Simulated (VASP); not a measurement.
Input of a VASP 6.6.1 run:

File INCAR:

```
SYSTEM = Mn
PREC = Accurate ; ENCUT = 600
EDIFF = 1E-6 ; ISMEAR = 0
SIGMA = 0.1 ; LREAL = .False.
LASPH = .True. ; NELM = 80
ALGO = Normal ; ISIF = 3
LWAVE = .False. ; LCHARG = .False.
GGA = PS ; IBRION = 2
NSW = 90 ; EDIFFG = -0.04
```

KPOINTS

```
Automatic mesh
0
Gamma
  6 6 6
  0 0 0
```

POSCAR

```
Mn
1.0
    2.0688369206     -4.0643773811      0.0000000000
    2.0688369206      4.0643773811      0.0000000000
    0.0000000000      0.0000000000      2.5998981690
Mn
4
Direct
    0.6184301908      0.3815698092      0.5239280053
    0.1184301908      0.8815698092      0.9760719947
    0.3815698092      0.6184301908      0.4760719947
    0.8815698092      0.1184301908      0.0239280053
```

Potentials or basis: VASP PAW PBE potentials, release 64 (Mn_pv).

Launch:

```console
$ cat potpaw_PBE.64/Mn_pv/POTCAR > POTCAR
$ mpirun -np 1 vasp_std > vasp.out
```

(1) What does it give for the space group after relaxing (to 0.1 Å)?

(2) Estimate the relaxed volume.

Results:

(1) Cmce (No. 64).

(2) 10.90 Å³/atom.

Caveat: the k points lie up to 0.41 Å⁻¹ apart in the final cell, too coarse for converged energies and pressures of a metal; atoms lie so close that the PAW spheres overlap strongly, which falsifies energies and pressures; the PAW data sets were made with another functional, which shifts forces and pressure a little; the run has no spin polarisation.

The PBEsol cell relaxation behind this (4 atoms in its input) took 8.8 min (wall time) on one MPI rank of Intel Xeon 8259CL. The host was shared, so the time is rough.
